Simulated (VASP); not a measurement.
Wanted: the native input for a VASP 6.6.1 run.

```
Task                   : single point
Functional             : PBEsol
Potentials or basis    : VASP PAW PBE potentials, release 64 (Al, Ni)
Cutoff                 : 520 eV
k mesh                 : 16 × 16 × 16
Occupations            : gaussian, width 0.15 eV
Spin                   : no spin polarisation
Dipole correction      : no
Further INCAR settings : ALGO = Fast; EDIFF = 1e-07; NBANDS = 14
```

The structure of AlNi lies in POSCAR:

```
AlNi
1.0
    2.0885383387     -2.0884828388      0.0000000000
    2.0885383387      2.0884828388      0.0000000000
    0.0000000000      0.0000000000      2.8688666979
Al Ni
1 1
Direct
    0.0000000000      0.0000000000      0.0000000000
    0.5000000000      0.5000000000      0.5000000000
```

These files were run (other wordings do the same):

INCAR

```
PREC = Accurate
ENCUT = 520
EDIFF = 1E-7
ISMEAR = 0
SIGMA = 0.15
LREAL = False
LASPH = True
NELM = 80
ALGO = Fast
ISIF = 2
LWAVE = False
LCHARG = False
GGA = PS
NBANDS = 14
```

KPOINTS

```
regular mesh
0
Gamma
  16 16 16
```

Potentials or basis: VASP PAW PBE potentials, release 64 (Al, Ni).

Run with:

```sh
$ cat potpaw_PBE.64/Al/POTCAR potpaw_PBE.64/Ni/POTCAR > POTCAR
$ mpirun -np 1 vasp_std > vasp.out
```

It gave:

The pressure is -9.6 GPa and the band gap on the k mesh is zero (an odd number of electrons rules out a gap without spin polarisation).

Caveat: the cell stands under tension; the PAW data sets were made with another functional, which shifts forces and pressure a little.

It took 81 s on 1 thread of Intel(R) Xeon(R) 6975P-C (Granite Rapids) (shared host), peak memory 0.33 GiB.
